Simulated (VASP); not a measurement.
# MgGaC4N4 (Cmmm) in VASP: single point with PBE

Aim: the single point of MgGaC4N4 with PBE.

Everything below comes from runs of VASP 6.6.1. Logs are shortened: lines on timing, memory, paths and dates and some standing lists are left out, and cuts for length are marked.

**1. The cell of the first run**

The structure is orthorhombic, space group Cmmm (No. 65). The conventional cell has a = 7.419 Å, b = 8.063 Å, c = 7.488 Å, α = 90.00°, β = 90.00°, γ = 90.00°. Mg (site symmetry mmm) has 4 N at 2.07 Å within 2.7 Å. Within 2.7 Å of Ga (site symmetry mmm) lie 4 C at 2.03 Å. Within 1.6 Å of C (site symmetry m) lie 1 N at 1.17 Å. N (site symmetry m) has 1 C at 1.17 Å within 1.6 Å.

**2. Single point, PBE**

Input file INCAR:

```
PREC = Accurate ; ENCUT = 520
EDIFF = 1E-7 ; ISMEAR = 0
SIGMA = 0.1 ; LREAL = False
LASPH = True ; NELM = 80
ALGO = Normal ; ISIF = 2
LWAVE = False ; LCHARG = False
GGA = PE ; NBANDS = 36
```

Input file KPOINTS:

```
regular mesh
0
Gamma
  8 8 6
```

Input file POSCAR:

```
MgGaC4N4
1.0
    3.7096880185     -4.0315590616      0.0000000000
    3.7096880185      4.0315590616      0.0000000000
    0.0000000000      0.0000000000      7.4883731217
Mg Ga C N
1 1 4 4
Direct
    0.5000000000      0.5000000000      0.5000000000
    0.0000000000      0.0000000000      0.0000000000
    0.8070636283      0.8070636283      0.8076531655
    0.1929363717      0.1929363717      0.1923468345
    0.8070636283      0.8070636283      0.1923468345
    0.1929363717      0.1929363717      0.8076531655
    0.6973701702      0.6973701702      0.6954666309
    0.3026298298      0.3026298298      0.3045333691
    0.6973701702      0.6973701702      0.3045333691
    0.3026298298      0.3026298298      0.6954666309
```

Potentials or basis: VASP PAW PBE potentials, release 64 (Mg, Ga_d, C, N).

On the command line:

```sh
cat potpaw_PBE.64/Mg/POTCAR potpaw_PBE.64/Ga_d/POTCAR potpaw_PBE.64/C/POTCAR potpaw_PBE.64/N/POTCAR > POTCAR
mpirun -np 1 vasp_std > vasp.out
```

OUTCAR:

```text
PREC = Accurate
   ENCUT = 520
   EDIFF = 1E-7
   ISMEAR = 0
   LREAL = False
   LASPH = True
   NELM = 80
   ISIF = 2
   GGA = PE

 ion  position               nearest neighbor table
   1  0.500  0.500  0.500-   7 2.07   8 2.07   9 2.07  10 2.07
   2  0.000  0.000  0.000-   3 2.03   4 2.03   5 2.03   6 2.03
   3  0.807  0.807  0.808-   7 1.17   2 2.03
   4  0.193  0.193  0.192-   8 1.17   2 2.03
   5  0.807  0.807  0.192-   9 1.17   2 2.03
   6  0.193  0.193  0.808-  10 1.17   2 2.03
   7  0.697  0.697  0.695-   3 1.17   1 2.07
   8  0.303  0.303  0.305-   4 1.17   1 2.07
   9  0.697  0.697  0.305-   5 1.17   1 2.07
  10  0.303  0.303  0.695-   6 1.17   1 2.07

  LATTYP: Found a base centered orthorhombic cell.
 ALAT       =     7.4193760370
 B/A-ratio  =     1.0867649898
 C/A-ratio  =     1.0092995805

  Lattice vectors:

 A1 = (   3.7096880185,  -4.0315590616,   0.0000000000)
 A2 = (   3.7096880185,   4.0315590616,   0.0000000000)
 A3 = (   0.0000000000,   0.0000000000,   7.4883731217)

Analysis of symmetry for initial positions (statically):
=====================================================================
 Subroutine PRICEL returns:
 Original cell was already a primitive cell.

 Routine SETGRP: Setting up the symmetry group for a
 base centered orthorhombic supercell.

 Subroutine GETGRP returns: Found  8 space group operations
 (whereof  8 operations were pure point group operations)
 out of a pool of  8 trial point group operations.

The static configuration has the point symmetry D_2h.

Analysis of symmetry for dynamics (positions and initial velocities):
=====================================================================
 Subroutine PRICEL returns:
 Original cell was already a primitive cell.

 Routine SETGRP: Setting up the symmetry group for a
 base centered orthorhombic supercell.

 Subroutine GETGRP returns: Found  8 space group operations
 (whereof  8 operations were pure point group operations)
 out of a pool of  8 trial point group operations.

The dynamic configuration has the point symmetry D_2h.

 Subroutine INISYM returns: Found  8 space group operations
 (whereof  8 operations are pure point group operations),
 and found     1 'primitive' translations

[... 113 lines left out ...]
   NSW    =      0    number of steps for IOM
   IBRION =     -1    ionic relax: 0-MD 1-quasi-New 2-CG
   NFREE  =      0    steps in history (QN), initial steepest desc. (CG)
   ISIF   =      2    stress and relaxation
   ISYM   =      2    0-nonsym 1-usesym 2-fastsym
   POTIM  = 0.5000    time-step for ionic-motion
   TEBEG  =    0.0;   TEEND  =   0.0 temperature during run
   PSTRESS=    0.0 pullay stress
   NELECT =      51.0000    total number of electrons
   NUPDOWN=      -1.0000    fix difference up-down
   EMIN   =  10.00;   EMAX   =-10.00  energy-range for DOS
   EFERMI =   0.00;   METHOD = LEGACY
   ISMEAR =     0;   SIGMA  =   0.10  broadening in eV -4-tet -1-fermi 0-gaus
   EFERMI_NEDOS =   21; number of points for ismear=-14 and -15
   IALGO  =     38    algorithm
   IMIX   =      4    mixing-type and parameters
     AMIX     =   0.40;   BMIX     =  1.00
     AMIX_MAG =   1.60;   BMIX_MAG =  1.00
  volume/ion in A,a.u.               =      22.40       151.16
  Fermi-wavevector in a.u.,A,eV,Ry     =   0.999668  1.889098 13.596781  0.999335
  Thomas-Fermi vector in A             =   2.131973
   LORBIT       =      0    0 simple, 1 ext, 2 COOP (PROOUT), +10 PAW based schemes
   GGA     = PE    functional components
   LHFCALC =     F    Hartree Fock is set to
   AEXX    =    0.0000 exact exchange contribution
   IVDW    =     0    specifies the selected vdW correction
   LEPSILON=     F    determine dielectric tensor
   LRPA    =     F    only Hartree local field effects (RPA)
 non-spin polarized calculation
 Gauss-broadening in eV      SIGMA  =   0.10
  energy-cutoff  :      520.00
  volume of cell :      223.99
 maximum number of plane-waves:      6057
 NGX is ok and might be reduce to    42

 number of electron      50.9999996 magnetization

 Free energy of the ion-electron system (eV)
  ---------------------------------------------------
  ext. energy  EPLUGINS =         0.00000000
  ---------------------------------------------------
  free energy    TOTEN  =       -71.67791431 eV

  energy without entropy =      -71.64719335  energy(sigma->0) =      -71.66255383

 E-fermi :   0.2682     XC(G=0):  -6.6653

 val. band max:        0.2644928292   @ k =   0.3750   0.0000   0.0000
 cond. band min:       0.2724794955   @ k =   0.1250   0.0000   0.3333
 fundamental gap:      0.0079866663
 Fermi energy:         0.2681858464

 k-point     1 :       0.0000    0.0000    0.0000
  band No.  band energies     occupation
      1     -18.8302      2.00000
      2     -18.7077      2.00000
      3     -18.6781      2.00000
      4     -18.6004      2.00000
      5     -15.6339      2.00000
      6     -15.5803      2.00000
[... 925 lines left out ...]
     35       4.8985      0.00000
     36       5.0624      0.00000

 [... further k-points ...]

------------------------ aborting loop because EDIFF is reached ----------------------------------------

  FORCE on cell =-STRESS in cart. coord.  units (eV):
  Direction    XX          YY          ZZ          XY          YZ          ZX
  --------------------------------------------------------------------------------------
  -------------------------------------------------------------------------------------
  Total        0.6284321     -0.0207862      0.6919009     -0.0000000      0.0000000      0.0000000
  in kB        4.4951177     -0.1486821      4.9491045     -0.0000000      0.0000000      0.0000000
  external PRESSURE =       3.0985134 kB  Pullay stress =       0.0000000 kB

 VOLUME and BASIS-vectors are now :
 -----------------------------------------------------------------------------
  energy-cutoff  :      520.00
  volume of cell :      223.99
      direct lattice vectors                 reciprocal lattice vectors
     3.709688019 -4.031559062  0.000000000     0.134782224 -0.124021499  0.000000000
     3.709688019  4.031559062  0.000000000     0.134782224  0.124021499  0.000000000
     0.000000000  0.000000000  7.488373122     0.000000000  0.000000000  0.133540354

 POSITION                                       TOTAL-FORCE (eV/Angst)
 -----------------------------------------------------------------------------------
      3.70969      0.00000      3.74419         0.000000      0.000000      0.000000
      0.00000      0.00000      0.00000         0.000000     -0.000000      0.000000
      5.98791      0.00000      6.04801         0.279726      0.000000      0.291450
      1.43147      0.00000      1.44036        -0.279726      0.000000     -0.291450
      5.98791      0.00000      1.44036         0.279726      0.000000     -0.291450
      1.43147      0.00000      6.04801        -0.279726      0.000000      0.291450
      5.17405      0.00000      5.20791        -0.288170      0.000000     -0.299304
      2.24532      0.00000      2.28046         0.288170      0.000000      0.299304
      5.17405      0.00000      2.28046        -0.288170      0.000000      0.299304
      2.24532      0.00000      5.20791         0.288170      0.000000     -0.299304
 -----------------------------------------------------------------------------------
    total drift:                               -0.000000     -0.000000      0.000000

  FREE ENERGIE OF THE ION-ELECTRON SYSTEM (eV)
  ---------------------------------------------------
  free  energy   TOTEN  =       -71.6779143070 eV

  energy  without entropy=      -71.6471933523  energy(sigma->0) =      -71.66255383
```

stdout:

```text
POSCAR found type information on POSCAR MgGaC N
 POSCAR found :  4 types and      10 ions
 scaLAPACK will be used
 LDA part: xc-table for (Slater+PW92), standard interpolation
 POSCAR, INCAR and KPOINTS ok, starting setup
 FFT: planning ... GRIDC
 FFT: planning ... GRID_SOFT
 FFT: planning ... GRID
 WAVECAR not read
 entering main loop
```

Run time: 16 min. Hardware: 1 thread of Intel Xeon 8481C, shared host; peak memory 0.73 GiB.

What came out:

```yaml
Free_energy: -71.6779 eV
Pressure: 0.3 GPa
Largest_force: 0.415 eV/Å
Band_gap_on_the_k_mesh: zero (an odd number of electrons rules out a gap without spin polarisation)
```

Forces on the atoms (eV/Å):
```
Mg   0.000  0.000  0.000
Ga   0.000  0.000  0.000
C    0.280  0.000  0.291
C   -0.280  0.000 -0.291
C    0.280  0.000 -0.291
C   -0.280  0.000  0.291
N   -0.288  0.000 -0.299
N    0.288  0.000  0.299
N   -0.288  0.000  0.299
N    0.288  0.000 -0.299
```

Levels at points of the mesh, in eV from the Fermi level:
| k point | band 21 | band 22 | band 23 | band 24 | band 25 | band 26 | band 27 | band 28 | band 29 | band 30 |
| --- | --- | --- | --- | --- | --- | --- | --- | --- | --- | --- |
| (0.00, 0.00, 0.00) | -4.87 | -4.86 | -4.82 | -4.34 | -3.27 | -0.19 | 1.29 | 2.14 | 2.33 | 2.40 |
| (0.50, 0.00, 0.00) | -4.99 | -4.97 | -4.70 | -4.42 | -3.44 | 0.03 | 1.78 | 1.95 | 2.65 | 2.70 |
| (0.50, 0.50, 0.00) | -4.84 | -4.81 | -4.67 | -4.34 | -3.35 | -0.28 | 1.44 | 2.27 | 2.84 | 2.94 |
| (0.00, 0.00, 0.50) | -5.07 | -5.01 | -4.68 | -4.41 | -3.42 | 0.05 | 1.66 | 1.85 | 2.56 | 2.75 |
| (0.50, 0.00, 0.50) | -5.09 | -5.05 | -4.56 | -4.56 | -3.68 | 0.17 | 2.24 | 2.41 | 2.64 | 2.73 |
| (0.50, 0.50, 0.50) | -4.79 | -4.75 | -4.68 | -4.41 | -3.51 | 0.00 | 1.95 | 2.02 | 2.45 | 2.66 |

Caveat: an odd number of electrons without spin polarisation forces a metal; a magnetic or distorted state may lie lower.
